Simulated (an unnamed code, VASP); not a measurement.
## Two plane-wave programs on Sb

INCAR

```
ALGO = Normal ; DIPOL = 0.5 0.5 0.316
EDIFF = 1E-6 ; ENCUT = 400
GGA = PE ; GGA_COMPAT = False
IDIPOL = 3 ; ISIF = 2
ISMEAR = 0 ; IVDW = 12
LASPH = True ; LCHARG = False
LDIPOL = True ; LREAL = False
LWAVE = False ; NBANDS = 22
NELM = 120 ; NELMDL = -8
PREC = Accurate ; SIGMA = 0.04
```

File KPOINTS:

```
k-points
0
Gamma
  12 12 1
```

POSCAR

```
Sb
1.0
    4.0685005145      0.0000000000      0.0000000000
   -2.0342502572      3.5234248009      0.0000000000
    0.0000000000      0.0000000000     26.8700000000
Sb
2
Direct
    0.3333333333      0.6666666667      0.2854168360
    0.6666666667      0.3333333333      0.3468613465
```

Input for the unnamed code:

```yaml
crystal:
  lattice:
    - [4.0685005145, 0.0, 0.0]
    - [-2.0342502572, 3.5234248009, 0.0]
    - [0.0, 0.0, 26.87]
  atoms:
    - { symbol: Sb, position: [0.3333333333, 0.6666666667, 0.285416836] }
    - { symbol: Sb, position: [0.6666666667, 0.3333333333, 0.3468613465] }
basis:
  ecutwfc: 420
kpoints:
  mp_grid: { grid: [12, 12, 1] }
hamiltonian:
  xc: pbe
  dispersion: d3bj
  pseudopotentials: { kind: paw, paw: { folder: soft_1 } }
scf:
  occupations: { method: gaussian, width: 0.04 }
  n_extra_bands: 6
  max_iter: 160
output:
  forces: true
  eigenvalues: true
  write_density: true
  write_potential: true
  elf: true
  volumetric_format: npy
efield:
  axis: 3
  dipole_correction: true
```

Alike in both runs: task single point; functional PBE; dispersion D3(BJ); k mesh 12 × 12 × 1; occupations gaussian, width 0.04 eV; no spin polarisation.

```csv
,VASP,unnamed code
version,VASP 6.6.1,unnamed code
potentials or method,"VASP PAW PBE potentials, release 64 (Sb_d_GW)","scalar-relativistic, plane waves, PAW"
plane-wave cutoff (eV),400,420
valence electrons in the cell,30,30
```

```tsv
	VASP	unnamed code	unnamed code less VASP
gap on the k mesh at the Fermi level (eV)	1.18	1.18	-0.002
least direct gap on the mesh (eV)	1.66	1.67	+0.002
rms of the force components (eV/Å)	0.004	0.003	-0.0004
```

Atom by atom the forces differ by 0.000 eV/Å (rms over components).

Neither program's run includes spin-orbit coupling.

How long it took:

|  | unnamed code | VASP |
| --- | --- | --- |
| wall time | 7.6 s | not given |
| run on | 2 threads | 1 core |
| processor | Arm Neoverse V2 | AMD EPYC 7R13 (Zen 3) |
| launch command | `dft run input.yaml --threads 2 --pin off --max-ram 5120MiB --backend cpu --events-out ev --progress --plain --runs-dir out` | `mpirun -np 1 vasp_std > vasp.out` |

Each run was timed once on a host shared with other jobs, which can slow it. A run may also have computed things that aren't shown. The unnamed code was a development build. These times show the scale of the cost.
